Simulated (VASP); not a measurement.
Write the native input for VASP 6.6.1 that does the following.

```yaml
Task: single point
Functional: PBE
Potentials_or_basis: VASP PAW PBE potentials, release 64 (Cd, Mo_sv)
Cutoff: 520 eV
k_mesh: 24 × 24 × 12
Occupations: gaussian, width 0.1 eV
Spin: no spin polarisation
Dipole_correction: no
Further_INCAR_settings: ALGO = Fast; EDIFF = 1e-07; NBANDS = 20
```

The structure of CdMo lies in POSCAR:

```
CdMo
1.0
    2.8726649063      0.0000000000      0.0000000000
   -1.4363324532      2.4878007854      0.0000000000
    0.0000000000      0.0000000000      5.0044483631
Cd Mo
1 1
Direct
    0.6666666667      0.3333333333      0.0000000000
    0.0000000000      0.0000000000      0.5000000000
```

These files were run (other wordings do the same):

INCAR

```
PREC     = Accurate       # precision mode
ENCUT    = 520            # plane-wave cutoff, eV
EDIFF    = 1E-7           # SCF threshold, eV
ISMEAR   = 0              # smearing method
SIGMA    = 0.1            # smearing width, eV
LREAL    = F              # projectors in reciprocal space
LASPH    = T              # aspherical terms in the spheres
NELM     = 100            # most SCF steps
ALGO     = Fast           # electronic algorithm
ISIF     = 2              # what is computed and relaxed
LWAVE    = F              # write WAVECAR
LCHARG   = F              # write CHGCAR
GGA      = PE             # functional
NBANDS   = 20             # bands
```

KPOINTS

```
Automatic mesh
0
Gamma
  24 24 12
```

Potentials or basis: VASP PAW PBE potentials, release 64 (Cd, Mo_sv).

Command:

```console
$ cat potpaw_PBE.64/Cd/POTCAR potpaw_PBE.64/Mo_sv/POTCAR > POTCAR
$ mpirun -np 1 vasp_std > vasp.out
```

Results of the run:

The pressure is 0.7 GPa and the band gap on the k mesh is zero (bands 13 and 14 overlap by 1.41 eV).

Run time: 6 min on 1 thread of Oxide Virtual Turin-like Processor (shared host), peak memory 0.37 GiB.
